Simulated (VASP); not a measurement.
A run of VASP 6.6.1 is set up as follows.

The input POSCAR:

```
Si12O24F
1.0
   -2.5104095100      4.3481568300      5.5092742100
    5.0208190300      0.0000000000      5.5092742100
    5.0208190300      8.6963136500      0.0000000000
Si O F
12 24 1
Direct
    0.4078117200      0.9083028800      0.0493749900
    0.8911885800      0.4484476600      0.2772459200
   -0.0022985000      0.0127757700      0.2621565200
    0.4981250500      0.4905377900      0.0206708600
    0.0709945000      0.5918111500      0.4546927500
    0.6026072300      0.0588985600      0.2070151700
    0.4199073500      0.9092363300      0.5499498800
    0.9060336600      0.4361714400      0.7877941700
    0.0108016000      0.0036439000      0.7618291400
    0.4922561600      0.5058491700      0.4961042600
    0.0975355400      0.5819861200      0.9490431200
    0.5995820600      0.0849110400      0.7250028400
    0.0356912100      0.5035490400      0.3404250800
    0.5679788700      0.9530083400      0.1032390500
    0.0418098700      0.8287262900      0.3996950900
    0.5538655200      0.2950407500      0.1469951200
    0.1920432900      0.0219268400      0.1259638000
    0.6638364700      0.5476893000      0.3462626200
    0.2964465800      0.5011771900      0.4632115300
    0.8312278900      0.9810223200      0.2077481500
    0.4265656600      0.6743838800      0.0945656200
    0.9268003400      0.2115682800      0.3165388900
    0.4680539000      0.0049194700      0.3742917300
    0.9314383500      0.5358543600      0.1018157400
    0.0686084500      0.4946919200      0.8311509400
    0.5683647300      0.9516246000      0.6204266100
    0.0754537700      0.8173602200      0.8920748300
    0.5718065400      0.2820723800      0.5850944700
    0.1947432700      0.0119263000      0.6162704300
    0.6881391000      0.5194133000      0.8825491600
    0.3133775700      0.4798596900      0.9756031500
    0.8298769600      0.9758901200      0.7213558500
    0.4487797600      0.6721405600      0.5826159500
    0.9597056600      0.1995550600      0.8172549200
    0.4398875500     -0.0205715000      0.8708512500
    0.9195727000      0.5353650100      0.6140019100
    0.5750365400      0.2434402400      0.8203549900
```

Contents of INCAR.step1:

```
PREC = Accurate
ENCUT = 520
EDIFF = 1E-5
ISMEAR = -1
SIGMA = 0.01
LREAL = Auto
LASPH = T
NELM = 200
ALGO = Normal
ISIF = 2
LWAVE = T
LCHARG = F
ISPIN = 2
MAGMOM = 0 0 0 0 0 0 0 0 0 0 0 0 0 0 0 0 0 0 0 0 0 0 0.02 0 0 0.45 0 0.21 0 0 0 0 0.01 0 0.14 0 0.07
LORBIT = 11
NUPDOWN = 1.0
GGA = PE
NBANDS = 128
GGA_COMPAT = F
```

The input INCAR.step2:

```
PREC = Accurate
ENCUT = 520
EDIFF = 1E-6
ISMEAR = -1
SIGMA = 0.01
LREAL = Auto
LASPH = T
NELM = 200
ALGO = Normal
ISIF = 2
LWAVE = F
LCHARG = F
ISPIN = 2
MAGMOM = 0 0 0 0 0 0 0 0 0 0 0 0 0 0 0 0 0 0 0 0 0 0 0.02 0 0 0.45 0 0.21 0 0 0 0 0.01 0 0.14 0 0.07
LORBIT = 11
NUPDOWN = 1.0
GGA = PE
LHFCALC = T
AEXX = 0.25
PRECFOCK = Fast
ISTART = 1
NBANDS = 128
GGA_COMPAT = F
```

KPOINTS

```
regular mesh
0
Gamma
  1 1 1
```

Potentials or basis: VASP PAW PBE potentials, release 64 (Si, O, F).

Command:

```console
$ cat potpaw_PBE.64/Si/POTCAR potpaw_PBE.64/O/POTCAR potpaw_PBE.64/F/POTCAR > POTCAR
$ cp INCAR.step1 INCAR
$ mpirun -np 1 vasp_gam > vasp.out
$ cp INCAR.step2 INCAR
$ mpirun -np 1 vasp_gam > vasp.out
```

(1) Estimate the pressure.

(2) Estimate the largest force.

## Answers

(1) -4.7 GPa.

(2) 1.370 eV/Å.

Caveat: the k points lie up to 0.92 Å⁻¹ apart, too coarse for converged energies, forces and pressures; the PAW data sets were made with another functional, which shifts forces and pressure a little; the total moment is fixed, so each spin has its own Fermi level and the state may be an excited one.

Cost: the PBE0 single point behind this (37 atoms in its input) took 28 min (wall time) on one MPI rank of Intel Xeon Platinum 8375C (Ice Lake). The host was shared with other jobs, which can slow a run.
